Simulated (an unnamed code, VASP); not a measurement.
One calculation of Zr2SiO4, two programs

Contents of INCAR:

```
SYSTEM = Zr2SiO4
PREC     = Accurate       ! precision mode
ENCUT    = 520            ! plane-wave cutoff, eV
EDIFF    = 1E-6           ! SCF threshold, eV
ISMEAR   = 0              ! smearing method
SIGMA    = 0.05           ! smearing width, eV
LREAL    = .False.        ! projectors in reciprocal space
LASPH    = .True.         ! aspherical terms in the spheres
NELM     = 200            ! most SCF steps
ALGO     = Normal         ! electronic algorithm
ISIF     = 2              ! what is computed and relaxed
LWAVE    = .False.        ! write WAVECAR
LCHARG   = .True.         ! write CHGCAR
ISPIN    = 2              ! spin polarisation
MAGMOM   = 0 0 0 0 0 0 2  ! initial moments
LORBIT   = 11             ! projections on sites
LMAXMIX  = 4              ! l up to which the mixer works
LDIPOL   = .True.       
IDIPOL   = 3            
DIPOL    = 0.5 0.5 0.323
GGA      = PE             ! functional
IVDW     = 12             ! dispersion correction
LVHAR    = .True.       
LVACPOTAV= .True.       
NBANDS   = 39             ! bands
GGA_COMPAT= .False.      
NELMDL   = -8           
KPAR     = 4
```

Contents of KPOINTS:

```
Automatic mesh
0
Gamma
  9 9 1
  0 0 0
```

The input POSCAR:

```
Zr2SiO4
1.0
    3.5974414580      0.0000000000      0.0000000000
   -1.7987207290      3.1154756913      0.0000000000
    0.0000000000      0.0000000000     21.3728427344
O Zr Si
4 2 1
Direct
    0.0000000000      0.0000000000      0.1871533913
    0.3333333333      0.6666666667      0.2558690668
    0.6666666667      0.3333333333      0.3197992968
    0.0000000000      0.0000000000      0.3917514782
    0.6666666667      0.3333333333      0.2215112290
    0.3333333333      0.6666666667      0.3546358399
    0.1666666667      0.6666666667      0.5321165217
```

Input for the unnamed code:

```yaml
crystal:
  lattice:
    - [3.597441458, 0.0, 0.0]
    - [-1.798720729, 3.1154756913, 0.0]
    - [0.0, 0.0, 21.3728427344]
  atoms:
    - { symbol: O, position: [0.0, 0.0, 0.1871533913] }
    - { symbol: Zr, position: [0.6666666667, 0.3333333333, 0.221511229] }
    - { symbol: O, position: [0.3333333333, 0.6666666667, 0.2558690668] }
    - { symbol: O, position: [0.6666666667, 0.3333333333, 0.3197992968] }
    - { symbol: Zr, position: [0.3333333333, 0.6666666667, 0.3546358399] }
    - { symbol: O, position: [0.0, 0.0, 0.3917514782] }
    - { symbol: Si, position: [0.1666666667, 0.6666666667, 0.5321165217], spin: 2.0 }
basis:
  ecutwfc: 420
kpoints:
  mp_grid: { grid: [9, 9, 1] }
hamiltonian:
  xc: pbe
  pseudopotentials: { kind: paw, paw: { folder: soft_1 } }
  dispersion: d3bj
scf:
  occupations: { method: gaussian, width: 0.05 }
output:
  forces: true
  eigenvalues: true
  populations: true
magnetization:
  spin_polarized: true
efield:
  axis: 3
  dipole_correction: true
  ramp_width: 0.04
```

Alike in both runs: task single point; functional PBE; dispersion D3(BJ); k mesh 9 × 9 × 1; occupations gaussian, width 0.05 eV; collinear spin.

|  | VASP | unnamed code |
| --- | --- | --- |
| version | VASP 6.6.1 | unnamed code |
| potentials or method | VASP PAW PBE potentials, release 64 (O, Zr_sv, Si) | scalar-relativistic, plane waves, PAW |
| plane-wave cutoff (eV) | 520 | 420 |
| valence electrons in the cell | 52 | 52 |

|  | VASP | unnamed code | unnamed code less VASP |
| --- | --- | --- | --- |
| gap on the k mesh at the Fermi level (eV) | none | none | - |
| rms of the force components (eV/Å) | 0.162 | 0.161 | -0.0005 |
| net moment per atom (μB) | 0.01 | 0.01 | -0.001 |
| work function, face that differs most (eV) | 4.68 | 4.68 | +0.005 |

A gap of «none» marks a metal or a gap that the smearing closes. The unnamed code's warnings: seeded moment not kept.

How long it took:

- unnamed code: 206 s of wall time on 1 thread of an Arm Neoverse V1, started by `dft run input.yaml --threads 1 --pin off --max-ram 3072MiB --backend cpu --events-out ev --progress --plain --runs-dir out`.

Each time is that of a single run on a host shared with other jobs, which can slow it. A run may also have computed things that aren't shown. The unnamed code was a development build. These times show the scale of the cost.
